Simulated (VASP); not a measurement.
Write the native input for VASP 6.6.1 that does the following.

- Task: single point
- Functional: PBEsol
- Potentials or basis: VASP PAW PBE potentials, release 64 (Cd, Zn, Te)
- Cutoff: 400 eV
- k mesh: 6 × 6 × 1
- Occupations: fermi-dirac, width 0.05 eV
- Spin: no spin polarisation
- Dipole correction: no
- Further INCAR settings: ALGO = Normal; EDIFF = 1e-06; NBANDS = 96

The structure of Zn2CdTe3 (an interface model) lies in POSCAR:

```
Zn2CdTe3
1.0
    3.2446380000     -3.2446380000      0.0000000000
    0.0000000000      3.2446380000     -3.2446380000
   17.9861170000     17.9861170000     17.9861170000
Cd Zn Te
3 6 9
Direct
    0.0000000000      0.0000000000      0.0000000000
    0.3333330000      0.6666670000      0.1202650000
    0.6666670000      0.3333330000      0.2405290000
    0.0000000000      0.0000000000      0.3607940000
    0.0000000000      0.0000000000      0.6803970000
    0.3333330000      0.6666670000      0.4673280000
    0.3333330000      0.6666670000      0.7869310000
    0.6666670000      0.3333330000      0.5738620000
    0.6666670000      0.3333330000      0.8934660000
    0.0000000000      0.0000000000      0.0901980000
    0.0000000000      0.0000000000      0.4406940000
    0.0000000000      0.0000000000      0.7602980000
    0.3333330000      0.6666670000      0.2104630000
    0.3333330000      0.6666670000      0.5472290000
    0.3333330000      0.6666670000      0.8668320000
    0.6666670000      0.3333330000      0.3307280000
    0.6666670000      0.3333330000      0.6537630000
    0.6666670000      0.3333330000      0.9733660000
```

The input as run:

INCAR

```
SYSTEM = Zn2CdTe3
ALGO = Normal
EDIFF = 1E-6
ENCUT = 400
GGA = PS
GGA_COMPAT = .False.
ISIF = 2
ISMEAR = -1
LASPH = .True.
LCHARG = .False.
LREAL = .False.
LWAVE = .False.
NBANDS = 96
NELM = 120
PREC = Accurate
SIGMA = 0.05
```

KPOINTS

```
k-points
0
Gamma
  6 6 1
  0 0 0
```

Potentials or basis: VASP PAW PBE potentials, release 64 (Cd, Zn, Te).

Command:

```bash
$ cat potpaw_PBE.64/Cd/POTCAR potpaw_PBE.64/Zn/POTCAR potpaw_PBE.64/Te/POTCAR > POTCAR
$ mpirun -np 1 vasp_std > vasp.out
```

It gave:

```
Pressure               : -1.5 GPa
Largest force          : 1.156 eV/Å
Band gap on the k mesh : 0.52 eV
```

Caveat: semilocal functionals underestimate gaps, and a narrow one can read as zero; the PAW data sets were made with another functional, which shifts forces and pressure a little; spin-orbit coupling is left out, which moves the levels of the heavy elements.

It took 9.1 min on 1 thread of Oxide Virtual Turin-like Processor (shared host), peak memory 0.5 GiB.
